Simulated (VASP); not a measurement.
Wanted: the native input for a VASP 6.6.1 run.

```
Task                   : single point
Functional             : PBE
Potentials or basis    : VASP PAW PBE potentials, release 64 (Hf_pv)
Cutoff                 : 520 eV
k mesh                 : 16 × 16 × 16
Occupations            : fermi-dirac, width 0.08 eV
Spin                   : no spin polarisation
Dipole correction      : no
Further INCAR settings : ALGO = Normal; EDIFF = 1e-07; NBANDS = 11
```

The structure of Hf lies in POSCAR:

```
Hf
1.0
   -1.7853448643      1.7853448643      1.7853448643
    1.7853448643     -1.7853448643      1.7853448643
    1.7853448643      1.7853448643     -1.7853448643
Hf
1
Direct
    0.0000000000      0.0000000000      0.0000000000
```

This cell differs from its parent crystal: volume scaled by 1.02.

One way to write it, as run:

INCAR

```
PREC = Accurate
ENCUT = 520
EDIFF = 1E-7
ISMEAR = -1
SIGMA = 0.08
LREAL = F
LASPH = T
NELM = 60
ALGO = Normal
ISIF = 2
LWAVE = F
LCHARG = F
GGA = PE
NBANDS = 11
```

KPOINTS

```
regular mesh
0
Gamma
  16 16 16
```

Potentials or basis: VASP PAW PBE potentials, release 64 (Hf_pv).

The run is started by

```console
$ cat potpaw_PBE.64/Hf_pv/POTCAR > POTCAR
$ mpirun -np 1 vasp_std > vasp.out
```

It gave:

| Quantity | Value |
| --- | --- |
| Pressure | -2.2 GPa |
| Band gap on the k mesh | zero (band 5 reaches 5.97 eV, above the bottom of band 6 at 3.74 eV) |

Caveat: spin-orbit coupling is left out, which moves the levels of the heavy elements.

Wall time 14 s on 1 thread of Intel Xeon 6975P-C (shared host), peak memory 0.16 GiB.
